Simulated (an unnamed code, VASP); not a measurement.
**One calculation of ZnSe, two programs**

File INCAR:

```
SYSTEM = ZnSe
ALGO     = Normal         ! electronic algorithm
EDIFF    = 1E-6           ! SCF threshold, eV
ENCUT    = 500            ! plane-wave cutoff, eV
GGA_COMPAT= .FALSE.      
ISIF     = 2              ! what is computed and relaxed
ISMEAR   = -1             ! smearing method
LASPH    = .TRUE.         ! aspherical terms in the spheres
LCHARG   = .TRUE.         ! write CHGCAR
LELF     = .TRUE.         ! ELF
LREAL    = .FALSE.        ! projectors in reciprocal space
LVHAR    = .TRUE.       
LWAVE    = .FALSE.        ! write WAVECAR
NBANDS   = 16             ! bands
NELM     = 120            ! most SCF steps
PREC     = Accurate       ! precision mode
SIGMA    = 0.08           ! smearing width, eV
```

KPOINTS

```
k-points
0
G
  11 11 11
  0 0 0
```

The input POSCAR:

```
ZnSe
1.0
    0.0000000000      2.7270719940      2.7270719940
    2.7270719940      0.0000000000      2.7270719940
    2.7270719940      2.7270719940      0.0000000000
Zn Se
1 1
Direct
    0.0000000000      0.0000000000      0.0000000000
    0.2500000000      0.2500000000      0.2500000000
```

Input for the unnamed code:

```yaml
crystal:
  lattice:
    - [0.0, 2.727071994, 2.727071994]
    - [2.727071994, 0.0, 2.727071994]
    - [2.727071994, 2.727071994, 0.0]
  atoms:
    - { symbol: Zn, position: [0.0, 0.0, 0.0] }
    - { symbol: Se, position: [0.25, 0.25, 0.25] }
kpoints:
  mp_grid: { grid: [11, 11, 11] }
scf:
  occupations: { method: fermi_dirac, width: 0.08 }
hamiltonian:
  xc: lda
  pseudopotentials: { kind: all_electron, datasets: crystal }
output:
  forces: true
  stress: true
  eigenvalues: true
```

Change from the starting cell: volume scaled by 0.94, crystal datasets.

Alike in both runs: task single point; functional LDA; k mesh 11 × 11 × 11; occupations fermi-dirac, width 0.08 eV; no spin polarisation.

|  | VASP | unnamed code |
| --- | --- | --- |
| version | VASP 6.6.1 | unnamed code |
| potentials or method | VASP PAW LDA potentials, release 64 (Zn, Se), cutoff 500 eV | all-electron PAW with datasets made for the crystal, scalar-relativistic |

VASP gave:

| Property | Result |
| --- | --- |
| pressure (GPa) | 5.5 |

Which values does the unnamed code return?

Pressure (GPa): 5.1.

LDA's correlation is that of Perdew and Zunger in VASP and of Perdew and Wang (1992) in the unnamed code. The unnamed code ran all-electron here, and VASP with PAW potentials.

Time and hardware:

- unnamed code: 12 s of wall time on 1 thread of an Arm Neoverse V2, started by `dft run input.yaml --threads 1 --pin off --max-ram 2048MiB --backend cpu --events-out ev --progress --plain --runs-dir out`.

Each run was timed once on a shared host, so it is rough. A run may also have computed things that aren't shown. The unnamed code was a development build. These times show the scale of the cost.
